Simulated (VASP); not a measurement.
Write the native input for VASP 6.6.1 that does the following.

* Task: single point
* Functional: PBEsol
* Potentials or basis: VASP PAW PBE potentials, release 64 (Mo_sv, S, W_sv)
* Cutoff: 400 eV
* k mesh: 3 × 3 × 1
* Occupations: fermi-dirac, width 0.05 eV
* Spin: no spin polarisation
* Dipole correction: no
* Further INCAR settings: ALGO = Normal; EDIFF = 1e-06; NBANDS = 71; NELMDL = -8

The structure of Mo4WS8 lies in POSCAR:

```
Mo4WS8
1.0
    6.3600000000      0.0000000000      0.0000000000
   -3.1800000000      5.5079220000      0.0000000000
    0.0000000000      0.0000000000     16.1500000000
Mo S W
4 8 1
Direct
   -0.0029049061      0.0013033954      0.1628521981
   -0.0403474514      0.4822368581      0.1572930650
    0.4904530145     -0.0064332792      0.1643396904
    0.4905673926      0.5014555399      0.1641156656
    0.3335730679      0.1691763246      0.2595487926
    0.3294008347      0.1668469524      0.0685271207
    0.4536475869      0.7285756770      0.2875273684
    0.3102104255      0.6575438069      0.0713936842
    0.8355461719      0.1591137275      0.2623635913
    0.8128094576      0.1491075945      0.0644890402
    0.8343148159      0.6820167388      0.2621297214
    0.8134335721      0.6689470185      0.0644273684
    0.0656962046      0.5364458683      0.3088252012
```

One way to write it, as run:

INCAR

```
SYSTEM = Mo4WS8
  PREC = Accurate
  ENCUT = 400
  EDIFF = 1E-6
  ISMEAR = -1
  SIGMA = 0.05
  LREAL = .False.
  LASPH = .True.
  NELM = 120
  ALGO = Normal
  ISIF = 2
  LWAVE = .False.
  LCHARG = .False.
  GGA = PS
  NBANDS = 71
  GGA_COMPAT = .False.
  NELMDL = -8
```

KPOINTS

```
regular mesh
0
Gamma
  3 3 1
  0 0 0
```

Potentials or basis: VASP PAW PBE potentials, release 64 (Mo_sv, S, W_sv).

Run with:

```bash
$ cat potpaw_PBE.64/Mo_sv/POTCAR potpaw_PBE.64/S/POTCAR potpaw_PBE.64/W_sv/POTCAR > POTCAR
$ mpirun -np 1 vasp_std > vasp.out
```

It gave:

* Largest force: 0.213 eV/Å
* Band gap on the k mesh: zero (band 59 reaches 0.82 eV, above the bottom of band 60 at 0.80 eV)

Caveat: the k points lie up to 0.38 Å⁻¹ apart; the PAW data sets were made with another functional, which shifts forces and pressure a little; spin-orbit coupling is left out, which moves the levels of the heavy elements.

Wall time 7.5 min on 1 thread of Intel Xeon 6975P-C, with other jobs on the host, peak memory 0.48 GiB.
